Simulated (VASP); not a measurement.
# BaS (I4/mmm) in VASP: single point with HSE06

Aim: the single point of BaS with HSE06.

All numbers are computed with VASP 6.6.1; they aren't measurements. Logs are shortened: lines on timing, memory, paths and dates and some standing lists are left out, and cuts for length are marked.

### Step 1. The cell of the first run

Symmetry: I4/mmm, No. 139, tetragonal system. The conventional cell has a = 4.542 Å, b = 4.542 Å, c = 6.089 Å, α = 90.00°, β = 90.00°, γ = 90.00°. Ba (site symmetry 4/mmm) has 6 S at 3.04 to 3.21 Å within 4.0 Å. S (site symmetry 4/mmm) has 6 Ba at 3.04 to 3.21 Å within 4.0 Å.

### Step 2. Single point, HSE06 (uniaxial z strain -5.2%)

The input, POSCAR:

```
BaS
1.0
    0.0000000000      3.2119099263      3.0445694192
    3.2119099263      0.0000000000      3.0445694192
    3.2119099263      3.2119099263      0.0000000000
Ba S
1 1
Direct
    0.0000000000      0.0000000000      0.0000000000
    0.5000000000      0.5000000000      0.5000000000
```

The input, INCAR.step1:

```
SYSTEM = BaS
ALGO = Normal
EDIFF = 1E-5
ENCUT = 520
GGA = PE
ISIF = 2
ISMEAR = 0
KPAR = 4
LASPH = .TRUE.
LCHARG = .FALSE.
LREAL = .FALSE.
LWAVE = .TRUE.
NBANDS = 15
NELM = 80
PREC = Accurate
SIGMA = 0.01
```

The input, INCAR.step2:

```
SYSTEM = BaS
ALGO = Normal
EDIFF = 1E-6
ENCUT = 520
GGA = PE
HFSCREEN = 0.2079
ISIF = 2
ISMEAR = 0
ISTART = 1
KPAR = 4
LASPH = .TRUE.
LCHARG = .FALSE.
LHFCALC = .TRUE.
LREAL = .FALSE.
LWAVE = .FALSE.
NBANDS = 15
NELM = 80
PREC = Accurate
PRECFOCK = Normal
SIGMA = 0.01
```

The input, KPOINTS:

```
k-points
0
G
  6 6 6
  0 0 0
```

Potentials or basis: VASP PAW PBE potentials, release 64 (Ba_sv, S).

Command:

```sh
$ cat potpaw_PBE.64/Ba_sv/POTCAR potpaw_PBE.64/S/POTCAR > POTCAR
$ cp INCAR.step1 INCAR
$ mpirun -np 4 vasp_std > vasp.out
$ cp INCAR.step2 INCAR
$ mpirun -np 4 vasp_std > vasp.out
```

OUTCAR:

```text
SYSTEM = BaS
   EDIFF = 1E-6
   ENCUT = 520
   GGA = PE
   HFSCREEN = 0.2079
   ISIF = 2
   ISMEAR = 0
   ISTART = 1
   LASPH = .TRUE.
   LHFCALC = .TRUE.
   LREAL = .FALSE.
   NELM = 80
   PREC = Accurate
   PRECFOCK = Normal

 ion  position               nearest neighbor table
   1  0.000  0.000  0.000-   2 3.04   2 3.04   2 3.21   2 3.21   2 3.21   2 3.21
   2  0.500  0.500  0.500-   1 3.04   1 3.04   1 3.21   1 3.21   1 3.21   1 3.21

  LATTYP: Found a body centered tetragonal cell.
 ALAT       =     4.5423265789
 C/A-ratio  =     1.3405330358

  Lattice vectors:

 A1 = (   0.0000000000,  -3.2119099263,  -3.0445694192)
 A2 = (   0.0000000000,   3.2119099263,  -3.0445694192)
 A3 = (   3.2119099263,   0.0000000000,   3.0445694192)

Analysis of symmetry for initial positions (statically):
=====================================================================
 Subroutine PRICEL returns:
 Original cell was already a primitive cell.

 Routine SETGRP: Setting up the symmetry group for a
 body centered tetragonal supercell.

 Subroutine GETGRP returns: Found 16 space group operations
 (whereof 16 operations were pure point group operations)
 out of a pool of 16 trial point group operations.

The static configuration has the point symmetry D_4h.

Analysis of symmetry for dynamics (positions and initial velocities):
=====================================================================
 Subroutine PRICEL returns:
 Original cell was already a primitive cell.

 Routine SETGRP: Setting up the symmetry group for a
 body centered tetragonal supercell.

 Subroutine GETGRP returns: Found 16 space group operations
 (whereof 16 operations were pure point group operations)
 out of a pool of 16 trial point group operations.

The dynamic configuration has the point symmetry D_4h.

 Subroutine INISYM returns: Found 16 space group operations
 (whereof 16 operations are pure point group operations),
 and found     1 'primitive' translations

----------------------------------------------------------------------------------------

                                     Primitive cell

  volume of cell :      62.8178

  direct lattice vectors                    reciprocal lattice vectors
     0.000000000  3.211909926  3.044569419    -0.155670617  0.155670617  0.164226835
     3.211909926  0.000000000  3.044569419     0.155670617 -0.155670617  0.164226835
     3.211909926  3.211909926  0.000000000     0.155670617  0.155670617 -0.164226835

  length of vectors
     4.425581128  4.425581128  4.542326579     0.274658216  0.274658216  0.274658216

  position of ions in fractional coordinates (direct lattice)
     0.000000000  0.000000000  0.000000000
     0.500000000  0.500000000  0.500000000

  ion indices of the primitive-cell ions
   primitive index   ion index
                 1           1
                 2           2

----------------------------------------------------------------------------------------

 KPOINTS: k-points

Automatic generation of k-mesh.
 Grid dimensions read from file:
 generate k-points for:    6    6    6

 Generating k-lattice:

  Cartesian coordinates                     Fractional coordinates (reciprocal lattice)
    -0.025945103  0.025945103  0.027371139     0.166666667  0.000000000  0.000000000
     0.025945103 -0.025945103  0.027371139     0.000000000  0.166666667  0.000000000
     0.025945103  0.025945103 -0.027371139    -0.000000000 -0.000000000  0.166666667

  Length of vectors
     0.045776369  0.045776369  0.045776369

  Shift w.r.t. Gamma in fractional coordinates (k-lattice)
     0.000000000  0.000000000  0.000000000

 Subroutine IBZKPT returns following result:
 ===========================================

 Found     30 irreducible k-points:

 Following reciprocal coordinates:
            Coordinates               Weight
  0.000000  0.000000  0.000000      1.000000
  0.166667  0.000000  0.000000      8.000000
  0.333333  0.000000  0.000000      8.000000
  0.500000  0.000000  0.000000      4.000000
  0.166667  0.166667  0.000000      2.000000
  0.333333  0.166667  0.000000      8.000000
[... 16 lines left out ...]
  0.333333  0.000000  0.333333      4.000000
  0.500000  0.000000  0.333333     16.000000
 [... further k-points ...]
   k-points           NKPTS =     30   k-points in BZ     NKDIM =    216   number of bands    NBANDS=     15
   number of dos      NEDOS =    301   number of ions     NIONS =      2
   total plane-waves  NPLWV =  46656
   dimension x,y,z NGX =    36 NGY =   36 NGZ =   36
   dimension x,y,z NGXF=    72 NGYF=   72 NGZF=   72
   ions per type =               1   1
   NGX,Y,Z   is equivalent  to a cutoff of  13.52, 13.52, 13.18 a.u.
   NGXF,Y,Z  is equivalent  to a cutoff of  27.05, 27.05, 26.35 a.u.
 SYSTEM =  BaS
   PREC   = accura    normal or accurate (medium, high low for compatibility)
   ISTART =      1    job   : 0-new  1-cont  2-samecut
   ICHARG =      0    charge: 1-file 2-atom 10-const
   ISPIN  =      1    spin polarized calculation?
   LNONCOLLINEAR =      F non collinear calculations
   LSORBIT =      F    spin-orbit coupling
   LASPH  =      T    aspherical Exc in radial PAW
   ENCUT  =  520.0 eV  38.22 Ry    6.18 a.u.   8.23  8.23  8.45*2*pi/ulx,y,z
   NELM   =     80;   NELMIN=  2; NELMDL=  0     # of ELM steps
   EDIFF  = 0.1E-05   stopping-criterion for ELM
   LREAL  =      F    real-space projection
   EDIFFG = 0.1E-04   stopping-criterion for IOM
   NSW    =      0    number of steps for IOM
   IBRION =     -1    ionic relax: 0-MD 1-quasi-New 2-CG
   NFREE  =      0    steps in history (QN), initial steepest desc. (CG)
   ISIF   =      2    stress and relaxation
   ISYM   =      3    0-nonsym 1-usesym 2-fastsym
   POTIM  = 0.5000    time-step for ionic-motion
   TEBEG  =    0.0;   TEEND  =   0.0 temperature during run
   PSTRESS=    0.0 pullay stress
   NELECT =      16.0000    total number of electrons
   NUPDOWN=      -1.0000    fix difference up-down
   EMIN   =  10.00;   EMAX   =-10.00  energy-range for DOS
   EFERMI =   0.00;   METHOD = LEGACY
   ISMEAR =     0;   SIGMA  =   0.01  broadening in eV -4-tet -1-fermi 0-gaus
   EFERMI_NEDOS =   21; number of points for ismear=-14 and -15
   IALGO  =     38    algorithm
   IMIX   =      1    mixing-type and parameters
     AMIX     =   0.40;   BMIX     =  1.00
     AMIX_MAG =   1.60;   BMIX_MAG =  1.00
  volume/ion in A,a.u.               =      31.41       211.96
  Fermi-wavevector in a.u.,A,eV,Ry     =   1.037737  1.961039 14.652087  1.076898
  Thomas-Fermi vector in A             =   2.172189
   LORBIT       =      0    0 simple, 1 ext, 2 COOP (PROOUT), +10 PAW based schemes
   GGA     = PE    functional components
   LHFCALC =     T    Hartree Fock is set to
   PRECFOCK=normal    Normal, Fast or Accurate (Low or Medium for compatibility)
   ENCUT4O =  -1.0   cutoff for four orbital integrals eV
   NKREDX  =     1    reduce k-point grid by
   NKREDY  =     1    reduce k-point grid by
   NKREDZ  =     1    reduce k-point grid by
   AEXX    =    0.2500 exact exchange contribution
   HFSCREEN=    0.2079 screening length (either q_TF or 0.3 A-1)
   HFSCREENC=   0.2079 screening length for correlation (either q_TF or 0.3 A-1)
   ENCUTFOCK=  -1.0 apply spherical cutoff to Coloumb kernel
   IVDW    =     0    specifies the selected vdW correction
   LEPSILON=     F    determine dielectric tensor
   LRPA    =     F    only Hartree local field effects (RPA)
 non-spin polarized calculation
 Gauss-broadening in eV      SIGMA  =   0.01
  energy-cutoff  :      520.00
  volume of cell :       62.82
 maximum number of plane-waves:      1704
 NGX is ok and might be reduce to    36

 number of electron      15.9999999 magnetization

 Free energy of the ion-electron system (eV)
  ---------------------------------------------------
  ext. energy  EPLUGINS =         0.00000000
  ---------------------------------------------------
  free energy    TOTEN  =       -11.47305579 eV

  energy without entropy =      -11.47305579  energy(sigma->0) =      -11.47305579

 E-fermi :   1.2751     XC(G=0):  -7.3208

 val. band max:        1.1407613501   @ k =   0.0000   0.0000   0.0000
 cond. band min:       3.9089289482   @ k =   0.5000   0.5000   0.0000
 fundamental gap:      2.7681675981
 Fermi energy:         1.2751421852

 k-point     1 :       0.0000    0.0000    0.0000
  band No.  band energies     occupation
      1     -26.6989      2.00000
      2     -10.7284      2.00000
      3     -10.6820      2.00000
      4     -10.6819      2.00000
      5     -10.5186      2.00000
      6       0.9227      2.00000
      7       0.9227      2.00000
      8       1.1408      2.00000
      9       5.6182      0.00000
     10       5.7792      0.00000
     11       5.7792      0.00000
     12       6.1898      0.00000
     13       6.7271      0.00000
     14       7.2428      0.00000
     15      10.8366      0.00000

 k-point     2 :       0.1667    0.0000    0.0000
  band No.  band energies     occupation
      1     -26.6836      2.00000
      2     -11.4855      2.00000
      3     -10.7083      2.00000
      4     -10.6994      2.00000
      5      -9.6992      2.00000
      6       0.2868      2.00000
      7       0.5655      2.00000
      8       0.6570      2.00000
      9       5.9222      0.00000
     10       6.2672      0.00000
     11       6.4832      0.00000
     12       6.6291      0.00000
     13       7.5476      0.00000
     14       8.1944      0.00000
     15      12.0056      0.00000
[... 365 lines left out ...]
      3     -10.9212      2.00000
      4     -10.8203      2.00000
      5      -9.8778      2.00000
      6      -0.2543      2.00000
      7       0.7550      2.00000
      8       0.9999      2.00000
      9       4.2911      0.00000
     10       7.3142      0.00000
     11       8.1227      0.00000
     12       8.9524      0.00000
     13       9.0955      0.00000
     14      11.1685      0.00000
     15      12.1305      0.00000

 k-point    24 :       0.5000    0.0000    0.3333
  band No.  band energies     occupation
      1     -26.6275      2.00000
      2     -11.6172      2.00000
      3     -11.0797      2.00000
      4     -10.8619      2.00000
      5      -9.7619      2.00000
      6       0.0676      2.00000
      7       0.3952      2.00000
      8       0.6104      2.00000
      9       4.6838      0.00000
     10       8.3202      0.00000
     11       8.9510      0.00000
     12       9.2846      0.00000
     13       9.6443      0.00000
     14      10.4305      0.00000
     15      11.3447      0.00000

 [... further k-points ...]

------------------------ aborting loop because EDIFF is reached ----------------------------------------

  FORCE on cell =-STRESS in cart. coord.  units (eV):
  Direction    XX          YY          ZZ          XY          YZ          ZX
  --------------------------------------------------------------------------------------
  -------------------------------------------------------------------------------------
  Total        0.4693813      0.4693813      2.9403950      0.0000000      0.0000000      0.0000000
  in kB       11.9716433     11.9716433     74.9952343      0.0000000      0.0000000      0.0000000
  external PRESSURE =      32.9795070 kB  Pullay stress =       0.0000000 kB

 VOLUME and BASIS-vectors are now :
 -----------------------------------------------------------------------------
  energy-cutoff  :      520.00
  volume of cell :       62.82
      direct lattice vectors                 reciprocal lattice vectors
     0.000000000  3.211909926  3.044569419    -0.155670617  0.155670617  0.164226835
     3.211909926  0.000000000  3.044569419     0.155670617 -0.155670617  0.164226835
     3.211909926  3.211909926  0.000000000     0.155670617  0.155670617 -0.164226835

 POSITION                                       TOTAL-FORCE (eV/Angst)
 -----------------------------------------------------------------------------------
      0.00000      0.00000      0.00000        -0.000000      0.000000      0.000000
      3.21191      3.21191      3.04457         0.000000     -0.000000      0.000000
 -----------------------------------------------------------------------------------
    total drift:                                0.000000     -0.000000     -0.000000

  FREE ENERGIE OF THE ION-ELECTRON SYSTEM (eV)
  ---------------------------------------------------
  free  energy   TOTEN  =       -11.4730557870 eV

  energy  without entropy=      -11.4730557870  energy(sigma->0) =      -11.47305579
```

Wall time 29 min (4 MPI ranks of Intel Xeon Platinum 8488C (Sapphire Rapids), shared host); peak memory 0.33 GiB.

What came out:

```yaml
Free_energy: -11.4731 eV
Pressure: 3.3 GPa
Band_gap_on_the_k_mesh: 2.77 eV (least direct gap 2.93 eV)
```

Stress tensor (GPa, compression positive):
```
1.20 0.00 0.00
0.00 1.20 0.00
0.00 0.00 7.50
```

Caveat: the cell differs from its parent crystal (uniaxial z strain -5.2%); the stress differs along the axes, from 1 to 7 GPa; the PAW data sets were made with another functional, which shifts forces and pressure a little; spin-orbit coupling is left out, which moves the levels of the heavy elements.
